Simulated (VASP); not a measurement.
# La2O3 (P-3m1) in VASP: single point with PBE

Aim: the single point of La2O3 with PBE.

All numbers are computed with VASP 6.6.1; they aren't measurements. Logs are shortened: lines on timing, memory, paths and dates and some standing lists are left out, and cuts for length are marked.

## 1. The cell of the first run

It takes space group P-3m1 (No. 164, trigonal). The conventional cell has a = 3.941 Å, b = 3.941 Å, c = 6.188 Å, α = 90.00°, β = 90.00°, γ = 120.00°. La (site symmetry 3m) has 7 O at 2.37 to 2.74 Å within 3.1 Å. O (site symmetry 3m) has 4 La at 2.37 to 2.46 Å and 6 O at 2.90 to 3.16 Å within 3.2 Å. O (site symmetry -3m) has 6 La at 2.74 Å and 6 O at 3.16 Å within 3.6 Å.

## 2. Single point, PBE

Contents of INCAR:

```
PREC = Accurate
ENCUT = 600
EDIFF = 1E-6
ISMEAR = 0
SIGMA = 0.01
LREAL = False
LASPH = True
NELM = 200
ALGO = Normal
ISIF = 2
LWAVE = False
LCHARG = False
GGA = PE
ISYM = 0
NBANDS = 28
GGA_COMPAT = False
LMAXMIX = 6
```

Contents of KPOINTS:

```
Automatic mesh
0
Gamma
  2 2 2
  0.25 0.25 0.25
```

Contents of POSCAR:

```
La2O3
1.0
    3.9405726850     -0.0000000300      0.0000000000
   -1.9702863200      3.4126360650      0.0000000000
    0.0000000000      0.0000000000      6.1878594200
La O
2 3
Direct
    0.6666666700      0.3333333300      0.7526292200
    0.3333333300      0.6666666700      0.2473707800
    0.6666666700      0.3333333300      0.3546877200
    0.3333333300      0.6666666700      0.6453122800
    0.0000000000      0.0000000000      0.0000000000
```

Potentials or basis: VASP PAW PBE potentials, release 64 (La, O).

Run with:

```console
$ cat potpaw_PBE.64/La/POTCAR potpaw_PBE.64/O/POTCAR > POTCAR
$ mpirun -np 1 vasp_std > vasp.out
```

OUTCAR:

```text
PREC = Accurate
   ENCUT = 600
   EDIFF = 1E-6
   ISMEAR = 0
   LREAL = False
   LASPH = True
   NELM = 200
   ISIF = 2
   GGA = PE
   ISYM = 0

 ion  position               nearest neighbor table
   1  0.667  0.333  0.753-   4 2.37   4 2.37   4 2.37   3 2.46   5 2.74   5 2.74   5 2.74
   2  0.333  0.667  0.247-   3 2.37   3 2.37   3 2.37   4 2.46   5 2.74   5 2.74   5 2.74
   3  0.667  0.333  0.355-   2 2.37   2 2.37   2 2.37   1 2.46
   4  0.333  0.667  0.645-   1 2.37   1 2.37   1 2.37   2 2.46
   5  0.000  0.000  0.000-   1 2.74   2 2.74   1 2.74   2 2.74   1 2.74   2 2.74

IMPORTANT INFORMATION: All symmetrisations will be switched off!
NOSYMM: (Re-)initialisation of all symmetry stuff for point group C_1.

----------------------------------------------------------------------------------------

                                     Primitive cell

  volume of cell :      83.2127

  direct lattice vectors                    reciprocal lattice vectors
     3.940572685 -0.000000030  0.000000000     0.253770222  0.146514304  0.000000000
    -1.970286320  3.412636065  0.000000000     0.000000002  0.293028611  0.000000000
     0.000000000  0.000000000  6.187859420     0.000000000  0.000000000  0.161606774

  length of vectors
     3.940572685  3.940572686  6.187859420     0.293028611  0.293028611  0.161606774

  position of ions in fractional coordinates (direct lattice)
     0.666666670  0.333333330  0.752629220
     0.333333330  0.666666670  0.247370780
     0.666666670  0.333333330  0.354687720
     0.333333330  0.666666670  0.645312280
     0.000000000  0.000000000  0.000000000

  ion indices of the primitive-cell ions
   primitive index   ion index
                 1           1
                 2           2
                 3           3
                 4           4
                 5           5

----------------------------------------------------------------------------------------

 KPOINTS: Automatic mesh

Automatic generation of k-mesh.
 Grid dimensions read from file:
 generate k-points for:    2    2    2

 Generating k-lattice:

  Cartesian coordinates                     Fractional coordinates (reciprocal lattice)
     0.126885111  0.073257152  0.000000000     0.500000000  0.000000000  0.000000000
     0.000000001  0.146514305  0.000000000     0.000000000  0.500000000  0.000000000
     0.000000000  0.000000000  0.080803387     0.000000000  0.000000000  0.500000000

  Length of vectors
     0.146514305  0.146514305  0.080803387

  Shift w.r.t. Gamma in fractional coordinates (k-lattice)
     0.250000000  0.250000000  0.250000000

 Subroutine IBZKPT returns following result:
 ===========================================

 Found     48 irreducible k-points:

 Following reciprocal coordinates:
            Coordinates               Weight
  0.125000  0.125000  0.125000      2.000000
 -0.125000  0.250000  0.125000      2.000000
 -0.250000  0.125000  0.125000      2.000000
 -0.125000 -0.125000  0.125000      2.000000
  0.125000 -0.250000  0.125000      2.000000
  0.250000 -0.125000  0.125000      2.000000
[... 16 lines left out ...]
 -0.375000 -0.250000  0.125000      2.000000
  0.250000  0.375000  0.125000      2.000000
 [... further k-points ...]
   k-points           NKPTS =     48   k-points in BZ     NKDIM =     48   number of bands    NBANDS=     28
   number of dos      NEDOS =    301   number of ions     NIONS =      5
   total plane-waves  NPLWV =  51200
   dimension x,y,z NGX =    32 NGY =   32 NGZ =   50
   dimension x,y,z NGXF=    64 NGYF=   64 NGZF=  100
   ions per type =               2   3
   NGX,Y,Z   is equivalent  to a cutoff of  13.50, 13.50, 13.43 a.u.
   NGXF,Y,Z  is equivalent  to a cutoff of  27.00, 27.00, 26.87 a.u.
 SYSTEM =  unknown system
   PREC   = accura    normal or accurate (medium, high low for compatibility)
   ISTART =      0    job   : 0-new  1-cont  2-samecut
   ICHARG =      2    charge: 1-file 2-atom 10-const
   ISPIN  =      1    spin polarized calculation?
   LNONCOLLINEAR =      F non collinear calculations
   LSORBIT =      F    spin-orbit coupling
   LASPH  =      T    aspherical Exc in radial PAW
   ENCUT  =  600.0 eV  44.10 Ry    6.64 a.u.   7.87  7.87 12.36*2*pi/ulx,y,z
   NELM   =    200;   NELMIN=  2; NELMDL= -5     # of ELM steps
   EDIFF  = 0.1E-05   stopping-criterion for ELM
   LREAL  =      F    real-space projection
   EDIFFG = 0.1E-04   stopping-criterion for IOM
   NSW    =      0    number of steps for IOM
   IBRION =     -1    ionic relax: 0-MD 1-quasi-New 2-CG
   NFREE  =      0    steps in history (QN), initial steepest desc. (CG)
   ISIF   =      2    stress and relaxation
   ISYM   =      0    0-nonsym 1-usesym 2-fastsym
   POTIM  = 0.5000    time-step for ionic-motion
   TEBEG  =    0.0;   TEEND  =   0.0 temperature during run
   PSTRESS=    0.0 pullay stress
   NELECT =      40.0000    total number of electrons
   NUPDOWN=      -1.0000    fix difference up-down
   EMIN   =  10.00;   EMAX   =-10.00  energy-range for DOS
   EFERMI =   0.00;   METHOD = LEGACY
   ISMEAR =     0;   SIGMA  =   0.01  broadening in eV -4-tet -1-fermi 0-gaus
   EFERMI_NEDOS =   21; number of points for ismear=-14 and -15
   IALGO  =     38    algorithm
   IMIX   =      4    mixing-type and parameters
     AMIX     =   0.40;   BMIX     =  1.00
     AMIX_MAG =   1.60;   BMIX_MAG =  1.00
  volume/ion in A,a.u.               =      16.64       112.31
  Fermi-wavevector in a.u.,A,eV,Ry     =   1.282424  2.423430 22.376289  1.644611
  Thomas-Fermi vector in A             =   2.414736
   LORBIT       =      0    0 simple, 1 ext, 2 COOP (PROOUT), +10 PAW based schemes
   GGA     = PE    functional components
   LHFCALC =     F    Hartree Fock is set to
   AEXX    =    0.0000 exact exchange contribution
   IVDW    =     0    specifies the selected vdW correction
   LEPSILON=     F    determine dielectric tensor
   LRPA    =     F    only Hartree local field effects (RPA)
 non-spin polarized calculation
 Gauss-broadening in eV      SIGMA  =   0.01
  energy-cutoff  :      600.00
  volume of cell :       83.21
 maximum number of plane-waves:      2794
   NGX = 15   NGY = 15   NGZ = 25

 number of electron      40.0000000 magnetization

 Free energy of the ion-electron system (eV)
  ---------------------------------------------------
  ext. energy  EPLUGINS =         0.00000000
  ---------------------------------------------------
  free energy    TOTEN  =       -41.90219082 eV

  energy without entropy =      -41.90219082  energy(sigma->0) =      -41.90219082

 E-fermi :   5.7444     XC(G=0): -10.3884

 val. band max:        5.6880675047   @ k =   0.1250  -0.3750   0.3750
 cond. band min:       9.7340507057   @ k =  -0.3750  -0.3750   0.1250
 fundamental gap:      4.0459832009
 Fermi energy:         5.7444181755

 k-point     1 :       0.1250    0.1250    0.1250
  band No.  band energies     occupation
      1     -23.9853      2.00000
      2     -23.8214      2.00000
      3     -11.1503      2.00000
      4     -10.5470      2.00000
      5      -9.7559      2.00000
      6      -7.6956      2.00000
[... 20 lines left out ...]
     27      11.1850      0.00000
     28      11.2883      0.00000

 k-point     2 :      -0.1250    0.2500    0.1250
  band No.  band energies     occupation
      1     -23.9853      2.00000
      2     -23.8214      2.00000
      3     -11.1503      2.00000
      4     -10.5470      2.00000
      5      -9.7559      2.00000
      6      -7.6956      2.00000
[... 20 lines left out ...]
     27      11.1642      0.00000
     28      11.2495      0.00000

 k-point     3 :      -0.2500    0.1250    0.1250
  band No.  band energies     occupation
      1     -23.9853      2.00000
      2     -23.8214      2.00000
      3     -11.1503      2.00000
      4     -10.5470      2.00000
      5      -9.7559      2.00000
      6      -7.6956      2.00000
[... 20 lines left out ...]
     27      11.1657      0.00000
     28      11.2784      0.00000

 k-point     4 :      -0.1250   -0.1250    0.1250
  band No.  band energies     occupation
      1     -23.9853      2.00000
      2     -23.8214      2.00000
      3     -11.1503      2.00000
      4     -10.5470      2.00000
      5      -9.7559      2.00000
      6      -7.6956      2.00000
[... 20 lines left out ...]
     27      11.1660      0.00000
     28      11.2569      0.00000

 k-point     5 :       0.1250   -0.2500    0.1250
  band No.  band energies     occupation
      1     -23.9853      2.00000
      2     -23.8214      2.00000
      3     -11.1503      2.00000
      4     -10.5470      2.00000
      5      -9.7559      2.00000
      6      -7.6956      2.00000
[... 20 lines left out ...]
     27      11.1645      0.00000
     28      11.2453      0.00000

 k-point     6 :       0.2500   -0.1250    0.1250
  band No.  band energies     occupation
      1     -23.9853      2.00000
      2     -23.8214      2.00000
      3     -11.1503      2.00000
      4     -10.5470      2.00000
      5      -9.7559      2.00000
      6      -7.6956      2.00000
[... 463 lines left out ...]
      5      -9.8567      2.00000
      6      -7.9275      2.00000
[... 20 lines left out ...]
     27      11.0994      0.00000
     28      11.1736      0.00000

 k-point    22 :       0.3750    0.3750    0.1250
  band No.  band energies     occupation
      1     -23.8270      2.00000
      2     -23.7995      2.00000
      3     -11.4333      2.00000
      4     -11.3787      2.00000
      5      -9.8567      2.00000
      6      -7.9275      2.00000
[... 20 lines left out ...]
     27      11.1030      0.00000
     28      11.1701      0.00000

 k-point    23 :      -0.3750   -0.2500    0.1250
  band No.  band energies     occupation
      1     -23.8270      2.00000
      2     -23.7995      2.00000
      3     -11.4333      2.00000
      4     -11.3787      2.00000
      5      -9.8567      2.00000
      6      -7.9275      2.00000
[... 20 lines left out ...]
     27      11.0981      0.00000
     28      11.1689      0.00000

 k-point    24 :       0.2500    0.3750    0.1250
  band No.  band energies     occupation
      1     -23.8270      2.00000
      2     -23.7995      2.00000
      3     -11.4333      2.00000
      4     -11.3787      2.00000
      5      -9.8567      2.00000
      6      -7.9275      2.00000
[... 20 lines left out ...]
     27      11.0982      0.00000
     28      11.1677      0.00000

 [... further k-points ...]

------------------------ aborting loop because EDIFF is reached ----------------------------------------

  FORCE on cell =-STRESS in cart. coord.  units (eV):
  Direction    XX          YY          ZZ          XY          YZ          ZX
  --------------------------------------------------------------------------------------
  -------------------------------------------------------------------------------------
  Total       -0.4547615     -0.4548205     -0.2493029      0.0000225     -0.0000305     -0.0000057
  in kB       -8.7559746     -8.7571102     -4.8000774      0.0004329     -0.0005866     -0.0001089
  external PRESSURE =      -7.4377207 kB  Pullay stress =       0.0000000 kB

 VOLUME and BASIS-vectors are now :
 -----------------------------------------------------------------------------
  energy-cutoff  :      600.00
  volume of cell :       83.21
      direct lattice vectors                 reciprocal lattice vectors
     3.940572685 -0.000000030  0.000000000     0.253770222  0.146514304  0.000000000
    -1.970286320  3.412636065  0.000000000     0.000000002  0.293028611  0.000000000
     0.000000000  0.000000000  6.187859420     0.000000000  0.000000000  0.161606774

 POSITION                                       TOTAL-FORCE (eV/Angst)
 -----------------------------------------------------------------------------------
      1.97029      1.13755      4.65716         0.000021      0.000002     -0.028650
     -0.00000      2.27509      1.53070        -0.000012      0.000000      0.028657
      1.97029      1.13755      2.19476        -0.000009      0.000004     -0.055883
     -0.00000      2.27509      3.99310        -0.000017     -0.000005      0.055869
      0.00000      0.00000      0.00000         0.000017     -0.000001      0.000007
 -----------------------------------------------------------------------------------
    total drift:                                0.000039      0.000036      0.000063

  FREE ENERGIE OF THE ION-ELECTRON SYSTEM (eV)
  ---------------------------------------------------
  free  energy   TOTEN  =       -41.9021908243 eV

  energy  without entropy=      -41.9021908243  energy(sigma->0) =      -41.90219082
```

Run time: 2 min. Hardware: 1 thread of Intel Xeon (Emerald Rapids), shared host; peak memory 0.31 GiB.

What came out:

* Free energy: -41.9022 eV
* Pressure: -0.7 GPa
* Largest force: 0.056 eV/Å
* Band gap on the k mesh: 4.05 eV (least direct gap 4.13 eV)

Forces in eV/Å, atoms in the order of the input:
```
La   0.000  0.000 -0.029
La   0.000  0.000  0.029
O    0.000  0.000 -0.056
O    0.000  0.000  0.056
O    0.000  0.000  0.000
```

Stress tensor (GPa, compression positive):
```
-0.88  0.00  0.00
 0.00 -0.88  0.00
 0.00  0.00 -0.48
```

Caveat: spin-orbit coupling is left out, which moves the levels of the heavy elements; a shifted mesh leaves out Γ, where band edges can lie.
